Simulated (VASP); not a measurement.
Here is a VASP 6.6.1 calculation.

INCAR

```
PREC = Accurate
ENCUT = 520
EDIFF = 1E-6
ISMEAR = 0
SIGMA = 0.1
LREAL = F
LASPH = T
NELM = 60
ALGO = Normal
ISIF = 2
LWAVE = F
LCHARG = F
LDIPOL = T
IDIPOL = 3
DIPOL = 0.5 0.5 0.498
GGA = PS
IBRION = 2
NSW = 90
EDIFFG = -0.03
KPAR = 2
```

The input KPOINTS:

```
regular mesh
0
Gamma
  9 9 1
```

The input POSCAR:

```
W5CO
1.0
    3.1543602814      0.0000000000      0.0000000000
    0.0000000000      3.1543602814      0.0000000000
    0.0000000000      0.0000000000     26.4587205627
W C O
5 1 1
Selective dynamics
Direct
    0.5000000000      0.5000000000      0.3212551408  F F F
    0.0000000000      0.0000000000      0.3808642265  F F F
    0.5000000000      0.5000000000      0.4391728918  T T T
    0.0000000000      0.0000000000      0.5005591479  T T T
    0.5000000000      0.5000000000      0.5533457030  T T T
    0.0000000000      0.5000000000      0.6236438867  T T T
    0.0000000000      0.5000000000      0.6671078175  T T T
```

Potentials or basis: VASP PAW PBE potentials, release 64 (W_sv, C, O).

Launch:

```bash
$ cat potpaw_PBE.64/W_sv/POTCAR potpaw_PBE.64/C/POTCAR potpaw_PBE.64/O/POTCAR > POTCAR
$ mpirun -np 2 vasp_std > vasp.out
```

Task: Estimate the energy gained by relaxing.

Result: 43.5 meV/atom.

Task: Predict the band gap on the k mesh.

Result: Zero (bands 40 and 41 overlap by 1.51 eV).

Final structure:
```xyz
7
Lattice="3.1544 0.0000 0.0000 0.0000 3.1544 0.0000 0.0000 0.0000 26.4587" Properties=species:S:1:pos:R:3 pbc="T T T"
W     1.5772    1.5772    8.5000
W     0.0000    0.0000   10.0772
W     1.5772    1.5772   11.6218
W     0.0000    0.0000   13.2327
W     1.5772    1.5772   14.7432
C     0.0000    1.5772   16.3437
O     0.0000    1.5772   17.5218
```

Caveat: spin-orbit coupling is left out, which moves the levels of the heavy elements.

The PBEsol relaxation behind this (7 atoms in its input) took 31 min on 2 MPI ranks of Intel Xeon 6975P-C (Granite Rapids). The host was shared with other jobs, which can slow a run.
